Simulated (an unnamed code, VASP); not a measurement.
MnHg: VASP beside the unnamed code

INCAR

```
PREC = Accurate
ENCUT = 520
EDIFF = 1E-7
ISMEAR = -1
SIGMA = 0.08
LREAL = False
LASPH = True
NELM = 150
ALGO = Normal
ISIF = 2
LWAVE = False
LCHARG = False
ISPIN = 2
MAGMOM = 4 0
LORBIT = 11
LMAXMIX = 4
GGA = PE
NBANDS = 24
```

KPOINTS

```
regular mesh
0
Gamma
  11 11 11
```

Contents of POSCAR:

```
MnHg
1.0
    3.3586234237      0.0000000000      0.0000000000
    0.0000000000      3.3586234237      0.0000000000
    0.0000000000      0.0000000000      3.3586234237
Mn Hg
1 1
Direct
    0.5000000000      0.5000000000      0.5000000000
    0.0000000000      0.0000000000      0.0000000000
```

Input for the unnamed code:

```yaml
crystal:
  lattice:
    - [3.3586234237, 0.0, 0.0]
    - [0.0, 3.3586234237, 0.0]
    - [0.0, 0.0, 3.3586234237]
  atoms:
    - { symbol: Mn, position: [0.5, 0.5, 0.5], spin: 4.0 }
    - { symbol: Hg, position: [0.0, 0.0, 0.0] }
magnetization:
  spin_polarized: true
kpoints:
  mp_grid: { grid: [11, 11, 11] }
scf:
  occupations: { method: fermi_dirac, width: 0.08 }
hamiltonian:
  xc: pbe
  pseudopotentials: { kind: all_electron, lapw: { basis_error: 0.00025 } }
output:
  forces: true
  stress: true
  eigenvalues: true
```

Change from the starting cell: volume scaled by 1.04.

Alike in both runs: task single point; functional PBE; k mesh 11 × 11 × 11; occupations fermi-dirac, width 0.08 eV; collinear spin.

|  | VASP | unnamed code |
| --- | --- | --- |
| version | VASP 6.6.1 | unnamed code |
| potentials or method | VASP PAW PBE potentials, release 64 (Mn_pv, Hg), cutoff 520 eV | all-electron LAPW, scalar-relativistic |

|  | VASP | unnamed code | unnamed code less VASP |
| --- | --- | --- | --- |
| pressure (GPa) | -1.8 | -2.2 | -0.36 |
| net moment per atom (μB) | 2.00 | 2.00 | -0.001 |
| size of the moment on the site where the two differ most (μB) | 3.90 | 4.02 | +0.127 |

Site moments also hang on the region over which each program counts them. The unnamed code ran all-electron here, and VASP with PAW potentials.

Neither program's run includes spin-orbit coupling.
